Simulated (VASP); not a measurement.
# Fe: electric field gradients with PBEsol

Fe:

```
CELL_PARAMETERS angstrom
2.48284 0.00000 0.00000
-1.24142 2.15020 0.00000
0.00000 0.00000 3.84193
ATOMIC_POSITIONS crystal
Fe 0.33333 0.66667 0.25000
Fe 0.66667 0.33333 0.75000
```

This cell differs from its parent crystal: equal xx and yy strain of +2 %.

* Program: VASP 6.6.1
* Task: electric field gradients
* Functional: PBEsol
* Potentials or basis: VASP PAW PBE potentials, release 64 (Fe)
* Cutoff: 520 eV
* k mesh: 17 × 17 × 10
* Occupations: fermi-dirac, width 0.08 eV
* Spin: no spin polarisation
* Dipole correction: no
* Further INCAR settings: ALGO = Normal; EDIFF = 1e-08; NBANDS = 15

* Pressure: -12.7 GPa
* Band gap on the k mesh: zero (band 8 reaches 7.44 eV, above the bottom of band 9 at 5.68 eV)

Stress tensor (GPa, compression positive):
```
-15.50   0.00   0.00
  0.00 -15.50   0.00
  0.00   0.00  -7.04
```

Levels at points of the mesh, in eV from the Fermi level:
| k point | band 4 | band 5 | band 6 | band 7 | band 8 | band 9 | band 10 | band 11 | band 12 | band 13 |
| --- | --- | --- | --- | --- | --- | --- | --- | --- | --- | --- |
| (0.00, 0.00, 0.00) | -1.66 | -1.38 | -1.16 | -1.16 | -0.94 | -0.94 | 0.71 | 0.71 | 0.78 | 8.99 |
| (0.00, 0.00, 0.50) | -1.98 | -1.82 | -1.82 | -1.82 | -1.82 | 0.33 | 0.33 | 0.33 | 0.33 | 17.58 |

Electric field gradients, principal values (V/Å²):
```csv
atom,least,middle,greatest (by size)
1 Fe,6.129,6.131,-12.260
2 Fe,6.129,6.131,-12.260
```

Run time: 46 s on 1 thread of Intel Xeon 6975P-C, on a shared host, peak memory 0.17 GiB.

Caveat: the cell differs from its parent crystal (equal xx and yy strain of +2 %); without QUAD_EFG the Cq values of the log hold for a quadrupole moment of 1 mb, not for the nuclei; the PAW data sets were made with another functional, which shifts forces and pressure a little; the run has no spin polarisation. Spin polarisation is off, so any magnetic state and its effect on volume and gap are missing.
